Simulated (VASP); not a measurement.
**Cu3N: single point with PBE**

The system is Cu3N.

```
CELL_PARAMETERS angstrom
3.86675 0.00000 0.00000
0.00000 3.86675 0.00000
0.00000 0.00000 3.86675
ATOMIC_POSITIONS crystal
Cu 0.50000 0.00000 0.00000
Cu 0.00000 0.50000 0.00000
Cu 0.00000 0.00000 0.50000
N 0.00000 0.00000 0.00000
```

```yaml
Program: VASP 6.6.1
Task: single point
Functional: PBE
Potentials_or_basis: VASP PAW PBE potentials, release 64 (Cu_sv_GW, N)
Cutoff: 820 eV
k_mesh: 6 × 6 × 6
Occupations: fermi-dirac, width 0.02 eV
Spin: no spin polarisation
Dipole_correction: no
Further_INCAR_settings: ALGO = Normal; EDIFF = 1e-06; NBANDS = 39
```

```yaml
Pressure: -4.1 GPa
Band_gap_on_the_k_mesh: 0.31 eV (least direct gap 0.85 eV)
```

Levels at points of the mesh, in eV from the valence-band top:
```csv
k point,band 29,band 30,band 31,band 32,band 33,band 34
"(0.00, 0.00, 0.00)",-1.70,-1.70,-1.67,0.89,5.08,5.08
"(0.50, 0.00, 0.00)",-1.70,-1.32,-1.32,1.44,3.29,6.45
"(0.50, 0.50, 0.00)",-1.00,-1.00,-0.63,0.31,3.34,4.72
"(0.50, 0.50, 0.50)",0.00,0.00,0.00,0.92,0.92,0.92
```

Run time: 2.4 min on 1 thread of Intel(R) Xeon(R) Platinum 8259CL CPU @ 2.50GHz (Skylake/Cascade Lake), on a shared host, peak memory 0.26 GiB.

Caveat: the cell stands under tension; semilocal functionals underestimate gaps, and a narrow one can read as zero. A k mesh can miss the band edges.
